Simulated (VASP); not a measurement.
# Ag (Fm-3m) in VASP: single point with LDA

Aim: the single point of Ag with LDA.

Program: VASP 6.6.1. These are calculated values, not measurements. Logs are shortened: lines on timing, memory, paths and dates and some standing lists are left out, and cuts for length are marked.

## (1) The cell of the first run

Symmetry: Fm-3m, No. 225, cubic system. Conventional cell: a = 3.999 Å, b = 3.999 Å, c = 3.999 Å, α = 90.00°, β = 90.00°, γ = 90.00°. Within 3.7 Å of Ag (site symmetry m-3m) lie 12 Ag at 2.83 Å.

## (2) Single point, LDA

INCAR reads:

```
SYSTEM = Ag
ALGO = Normal
EDIFF = 1E-6
ENCUT = 500
GGA_COMPAT = .FALSE.
ISIF = 2
ISMEAR = 0
LASPH = .TRUE.
LCHARG = .FALSE.
LREAL = .FALSE.
LWAVE = .FALSE.
NBANDS = 12
NELM = 120
PREC = Accurate
SIGMA = 0.02
```

KPOINTS reads:

```
k-points
0
G
  17 17 17
  0 0 0
```

POSCAR reads:

```
Ag
1.0
    0.0000000000      1.9994879213      1.9994879213
    1.9994879213      0.0000000000      1.9994879213
    1.9994879213      1.9994879213      0.0000000000
Ag
1
Direct
    0.0000000000      0.0000000000      0.0000000000
```

Potentials or basis: VASP PAW LDA potentials, release 64 (Ag).

Launch:

```
$ cat potpaw_LDA.64/Ag/POTCAR > POTCAR
$ mpirun -np 1 vasp_std > vasp.out
```

OUTCAR:

```text
SYSTEM = Ag
   EDIFF = 1E-6
   ENCUT = 500
   ISIF = 2
   ISMEAR = 0
   LASPH = .TRUE.
   LREAL = .FALSE.
   NELM = 120
   PREC = Accurate

 ion  position               nearest neighbor table
   1  0.000  0.000  0.000-

  LATTYP: Found a face centered cubic cell.
 ALAT       =     3.9989758426

  Lattice vectors:

 A1 = (   0.0000000000,   1.9994879213,   1.9994879213)
 A2 = (   1.9994879213,   0.0000000000,   1.9994879213)
 A3 = (   1.9994879213,   1.9994879213,   0.0000000000)

Analysis of symmetry for initial positions (statically):
=====================================================================
 Subroutine PRICEL returns:
 Original cell was already a primitive cell.

 Routine SETGRP: Setting up the symmetry group for a
 face centered cubic supercell.

 Subroutine GETGRP returns: Found 48 space group operations
 (whereof 48 operations were pure point group operations)
 out of a pool of 48 trial point group operations.

The static configuration has the point symmetry O_h .

Analysis of symmetry for dynamics (positions and initial velocities):
=====================================================================
 Subroutine PRICEL returns:
 Original cell was already a primitive cell.

 Routine SETGRP: Setting up the symmetry group for a
 face centered cubic supercell.

 Subroutine GETGRP returns: Found 48 space group operations
 (whereof 48 operations were pure point group operations)
 out of a pool of 48 trial point group operations.

The dynamic configuration has the point symmetry O_h .

 Subroutine INISYM returns: Found 48 space group operations
 (whereof 48 operations are pure point group operations),
 and found     1 'primitive' translations

----------------------------------------------------------------------------------------

                                     Primitive cell

  volume of cell :      15.9877

  direct lattice vectors                    reciprocal lattice vectors
     0.000000000  1.999487921  1.999487921    -0.250064026  0.250064026  0.250064026
     1.999487921  0.000000000  1.999487921     0.250064026 -0.250064026  0.250064026
     1.999487921  1.999487921  0.000000000     0.250064026  0.250064026 -0.250064026

  length of vectors
     2.827702936  2.827702936  2.827702936     0.433123599  0.433123599  0.433123599

  position of ions in fractional coordinates (direct lattice)
     0.000000000  0.000000000  0.000000000

  ion indices of the primitive-cell ions
   primitive index   ion index
                 1           1

----------------------------------------------------------------------------------------

 KPOINTS: k-points

Automatic generation of k-mesh.
 Grid dimensions read from file:
 generate k-points for:   17   17   17

 Generating k-lattice:

  Cartesian coordinates                     Fractional coordinates (reciprocal lattice)
    -0.014709649  0.014709649  0.014709649     0.058823529  0.000000000  0.000000000
     0.014709649 -0.014709649  0.014709649     0.000000000  0.058823529  0.000000000
     0.014709649  0.014709649 -0.014709649     0.000000000  0.000000000  0.058823529

  Length of vectors
     0.025477859  0.025477859  0.025477859

  Shift w.r.t. Gamma in fractional coordinates (k-lattice)
     0.000000000  0.000000000  0.000000000

 Subroutine IBZKPT returns following result:
 ===========================================

 Found    165 irreducible k-points:

 Following reciprocal coordinates:
            Coordinates               Weight
  0.000000  0.000000  0.000000      1.000000
  0.058824  0.000000  0.000000      8.000000
  0.117647  0.000000  0.000000      8.000000
  0.176471  0.000000  0.000000      8.000000
  0.235294  0.000000  0.000000      8.000000
  0.294118  0.000000  0.000000      8.000000
[... 16 lines left out ...]
 -0.176471  0.058824  0.000000     24.000000
 -0.117647  0.058824  0.000000     24.000000
 [... further k-points ...]
   k-points           NKPTS =    165   k-points in BZ     NKDIM =    165   number of bands    NBANDS=     12
   number of dos      NEDOS =    301   number of ions     NIONS =      1
   total plane-waves  NPLWV =  13824
   dimension x,y,z NGX =    24 NGY =   24 NGZ =   24
   dimension x,y,z NGXF=    48 NGYF=   48 NGZF=   48
   ions per type =               1
   NGX,Y,Z   is equivalent  to a cutoff of  14.11, 14.11, 14.11 a.u.
   NGXF,Y,Z  is equivalent  to a cutoff of  28.22, 28.22, 28.22 a.u.
 SYSTEM =  Ag
   PREC   = accura    normal or accurate (medium, high low for compatibility)
   ISTART =      0    job   : 0-new  1-cont  2-samecut
   ICHARG =      2    charge: 1-file 2-atom 10-const
   ISPIN  =      1    spin polarized calculation?
   LNONCOLLINEAR =      F non collinear calculations
   LSORBIT =      F    spin-orbit coupling
   LASPH  =      T    aspherical Exc in radial PAW
   ENCUT  =  500.0 eV  36.75 Ry    6.06 a.u.   5.16  5.16  5.16*2*pi/ulx,y,z
   NELM   =    120;   NELMIN=  2; NELMDL= -5     # of ELM steps
   EDIFF  = 0.1E-05   stopping-criterion for ELM
   LREAL  =      F    real-space projection
   EDIFFG = 0.1E-04   stopping-criterion for IOM
   NSW    =      0    number of steps for IOM
   IBRION =     -1    ionic relax: 0-MD 1-quasi-New 2-CG
   NFREE  =      0    steps in history (QN), initial steepest desc. (CG)
   ISIF   =      2    stress and relaxation
   ISYM   =      2    0-nonsym 1-usesym 2-fastsym
   POTIM  = 0.5000    time-step for ionic-motion
   TEBEG  =    0.0;   TEEND  =   0.0 temperature during run
   PSTRESS=    0.0 pullay stress
   NELECT =      11.0000    total number of electrons
   NUPDOWN=      -1.0000    fix difference up-down
   EMIN   =  10.00;   EMAX   =-10.00  energy-range for DOS
   EFERMI =   0.00;   METHOD = LEGACY
   ISMEAR =     0;   SIGMA  =   0.02  broadening in eV -4-tet -1-fermi 0-gaus
   EFERMI_NEDOS =   21; number of points for ismear=-14 and -15
   IALGO  =     38    algorithm
   IMIX   =      4    mixing-type and parameters
     AMIX     =   0.40;   BMIX     =  1.00
     AMIX_MAG =   1.60;   BMIX_MAG =  1.00
  volume/ion in A,a.u.               =      15.99       107.89
  Fermi-wavevector in a.u.,A,eV,Ry     =   1.445252  2.731130 28.419218  2.088754
  Thomas-Fermi vector in A             =   2.563455
   LORBIT       =      0    0 simple, 1 ext, 2 COOP (PROOUT), +10 PAW based schemes
   GGA     = CA    functional components
   LHFCALC =     F    Hartree Fock is set to
   AEXX    =    0.0000 exact exchange contribution
   IVDW    =     0    specifies the selected vdW correction
   LEPSILON=     F    determine dielectric tensor
   LRPA    =     F    only Hartree local field effects (RPA)
 non-spin polarized calculation
 Gauss-broadening in eV      SIGMA  =   0.02
  energy-cutoff  :      500.00
  volume of cell :       15.99
 maximum number of plane-waves:       419
 NGX is ok and might be reduce to    24

 number of electron      11.0000002 magnetization

 Free energy of the ion-electron system (eV)
  ---------------------------------------------------
  ext. energy  EPLUGINS =         0.00000000
  ---------------------------------------------------
  free energy    TOTEN  =        -3.77834615 eV

  energy without entropy =       -3.77816361  energy(sigma->0) =       -3.77825488

 E-fermi :   9.2089     XC(G=0): -12.9671

 val. band max:        9.2039915631   @ k =  -0.3529   0.1765   0.0000
 cond. band min:       9.2398980163   @ k =  -0.2353   0.2941   0.0588
 fundamental gap:      0.0359064532
 Fermi energy:         9.2088528565

 k-point     1 :       0.0000    0.0000    0.0000
  band No.  band energies     occupation
      1       0.7711      2.00000
      2       4.0600      2.00000
      3       4.0600      2.00000
      4       4.0600      2.00000
      5       5.2405      2.00000
      6       5.2405      2.00000
      7      25.2253      0.00000
      8      29.1157      0.00000
      9      29.1157      0.00000
     10      29.1157      0.00000
     11      34.3012      0.00000
     12      35.7359      0.00000

 k-point     2 :       0.0588    0.0000    0.0000
  band No.  band energies     occupation
      1       0.8854      2.00000
      2       4.0307      2.00000
      3       4.0939      2.00000
      4       4.0939      2.00000
      5       5.2269      2.00000
      6       5.2269      2.00000
      7      25.2770      0.00000
      8      28.2112      0.00000
      9      29.1872      0.00000
     10      29.1872      0.00000
     11      34.4743      0.00000
     12      35.5476      0.00000

 k-point     3 :       0.1176    0.0000    0.0000
  band No.  band energies     occupation
      1       1.2139      2.00000
      2       3.9639      2.00000
      3       4.1802      2.00000
      4       4.1802      2.00000
      5       5.2015      2.00000
      6       5.2015      2.00000
      7      25.1053      0.00000
      8      26.6726      0.00000
      9      29.3702      0.00000
     10      29.3702      0.00000
     11      33.4623      0.00000
     12      34.9450      0.00000
[... 286 lines left out ...]
 k-point    23 :      -0.1765    0.0588    0.0000
  band No.  band energies     occupation
      1       1.9586      2.00000
      2       3.8721      2.00000
      3       4.3317      2.00000
      4       4.3340      2.00000
      5       5.0795      2.00000
      6       5.4256      2.00000
      7      22.8688      0.00000
      8      25.7996      0.00000
      9      28.5098      0.00000
     10      30.9000      0.00000
     11      31.4119      0.00000
     12      33.5822      0.00000

 k-point    24 :      -0.1176    0.0588    0.0000
  band No.  band energies     occupation
      1       1.4582      2.00000
      2       3.8866      2.00000
      3       4.2401      2.00000
      4       4.2701      2.00000
      5       5.0871      2.00000
      6       5.3033      2.00000
      7      24.8303      0.00000
      8      26.0751      0.00000
      9      28.4913      0.00000
     10      30.2862      0.00000
     11      32.3655      0.00000
     12      35.0512      0.00000

 [... further k-points ...]

------------------------ aborting loop because EDIFF is reached ----------------------------------------

  FORCE on cell =-STRESS in cart. coord.  units (eV):
  Direction    XX          YY          ZZ          XY          YZ          ZX
  --------------------------------------------------------------------------------------
  -------------------------------------------------------------------------------------
  Total        0.0166545      0.0166545      0.0166545     -0.0000000     -0.0000000     -0.0000000
  in kB        1.6689985      1.6689985      1.6689985     -0.0000000     -0.0000000     -0.0000000
  external PRESSURE =       1.6689985 kB  Pullay stress =       0.0000000 kB

 VOLUME and BASIS-vectors are now :
 -----------------------------------------------------------------------------
  energy-cutoff  :      500.00
  volume of cell :       15.99
      direct lattice vectors                 reciprocal lattice vectors
     0.000000000  1.999487921  1.999487921    -0.250064026  0.250064026  0.250064026
     1.999487921  0.000000000  1.999487921     0.250064026 -0.250064026  0.250064026
     1.999487921  1.999487921  0.000000000     0.250064026  0.250064026 -0.250064026

 POSITION                                       TOTAL-FORCE (eV/Angst)
 -----------------------------------------------------------------------------------
      0.00000      0.00000      0.00000         0.000000      0.000000     -0.000000
 -----------------------------------------------------------------------------------
    total drift:                               -0.000000     -0.000000     -0.000000

  FREE ENERGIE OF THE ION-ELECTRON SYSTEM (eV)
  ---------------------------------------------------
  free  energy   TOTEN  =        -3.7783461477 eV

  energy  without entropy=       -3.7781636120  energy(sigma->0) =       -3.77825488
```

Wall time 13 s (1 thread of Intel Xeon 8481C, shared host); peak memory 0.15 GiB.

What came out:

```yaml
Free_energy: -3.7783 eV
Pressure: 0.2 GPa
Band_gap_on_the_k_mesh: zero (an odd number of electrons rules out a gap without spin polarisation)
```

Levels at points of the mesh, in eV from the Fermi level:
```tsv
k point	band 4	band 5	band 6	band 7	band 8	band 9
(0.00, 0.00, 0.00)	-5.15	-3.97	-3.97	16.02	19.91	19.91
```

The gap in the log of VASP goes by the Fermi energy; the results here count the filled bands.